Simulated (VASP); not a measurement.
# TiAl14N16 (a cell with a defect): single point with PBE0

System: TiAl14N16 (a cell with a defect).

```
Ti N Al
1.0
     6.25951    0.00000    0.00000
    -3.12976    5.42090    0.00000
     0.00000    0.00000   10.03481
Ti N Al
1 16 14
Direct
  0.30565 0.30276 0.33426
  0.36150 0.13214 0.46430
  0.13608 0.35117 0.17557
  0.33063 0.16176 0.94481
  0.16286 0.32645 0.75652
  0.35542 0.62959 0.41032
  0.14307 0.83076 0.19101
  0.33344 0.68269 0.95065
  0.16802 0.81813 0.69089
  0.82898 0.14439 0.42672
  0.63790 0.35454 0.21077
  0.80722 0.16836 0.94829
  0.67097 0.33039 0.69245
  0.84748 0.65992 0.45140
  0.66672 0.84844 0.18575
  0.82460 0.67084 0.93926
  0.66238 0.82994 0.68833
  0.33368 0.15938 0.74916
  0.15529 0.33361 0.97810
  0.32567 0.68989 0.22517
  0.18031 0.80061 0.49615
  0.33317 0.66262 0.75917
  0.15824 0.84144 0.00623
  0.81113 0.17920 0.24390
  0.69413 0.32082 0.50173
  0.82700 0.16302 0.75722
  0.64741 0.33743 0.01200
  0.83251 0.68503 0.25214
  0.67810 0.82723 0.49347
  0.83278 0.66234 0.74596
  0.66293 0.84188 0.99986
```

| Property | Result |
| --- | --- |
| Program | VASP 6.6.1 |
| Task | single point |
| Functional | PBE0 |
| Potentials or basis | VASP PAW PBE potentials, release 64 (Ti_sv, N, Al) |
| Cutoff | 520 eV |
| k mesh | 1 × 1 × 1 |
| Occupations | fermi-dirac, width 0.01 eV |
| Spin | no spin polarisation |
| Dipole correction | no |
| Grid for exact exchange (PRECFOCK) | Fast |
| Charge | -2 |
| Further INCAR settings | LREAL = Auto; ALGO = Normal; EDIFF = 1e-06; NBANDS = 88; NELECT = 136.0 |
| Share of exact exchange | 0.25 |

```
Largest force : 0.411 eV/Å
```

Forces on the atoms (eV/Å):
```
Ti   0.019 -0.183  0.240
N   -0.128  0.163 -0.355
N    0.045  0.038  0.237
N    0.036 -0.010  0.005
N   -0.021  0.015 -0.013
N    0.126  0.000 -0.153
N    0.040 -0.144 -0.064
N    0.027  0.030 -0.068
N    0.032 -0.026  0.014
N   -0.041 -0.006 -0.081
N    0.037  0.150  0.029
N    0.007 -0.037 -0.003
N    0.044 -0.012  0.011
N   -0.036 -0.024 -0.043
N   -0.038 -0.041 -0.055
N   -0.018  0.001  0.002
N   -0.009 -0.001  0.037
Al  -0.067  0.043  0.082
Al   0.011  0.012  0.005
Al  -0.110  0.045  0.023
Al  -0.101  0.061 -0.004
Al  -0.023 -0.075  0.067
Al   0.013  0.030  0.074
Al  -0.007 -0.014  0.107
Al   0.017 -0.068 -0.033
Al   0.056  0.061  0.064
Al  -0.053 -0.030 -0.044
Al   0.126 -0.030 -0.092
Al   0.039  0.060 -0.065
Al   0.006 -0.014  0.026
Al  -0.029  0.005  0.049
```

Levels at points of the mesh, in eV from the Fermi level:
| k point | band 64 | band 65 | band 66 | band 67 | band 68 | band 69 | band 70 | band 71 | band 72 | band 73 |
| --- | --- | --- | --- | --- | --- | --- | --- | --- | --- | --- |
| (0.00, 0.00, 0.00) | -1.63 | -1.34 | -0.87 | -0.66 | -0.45 | 3.38 | 4.01 | 4.47 | 4.91 | 5.02 |

It took 5.6 min on 1 thread of Intel(R) Xeon(R) Processor (Emerald Rapids) (shared host), peak memory 0.49 GiB.

Caveat: the k points lie up to 1.16 Å⁻¹ apart, too coarse for converged energies, forces and pressures; the cell carries a net charge on a neutralising background, which shifts energy and pressure; the cell is charged against a uniform background, so pressure and absolute levels hang on convention; the PAW data sets were made with another functional, which shifts forces and pressure a little.
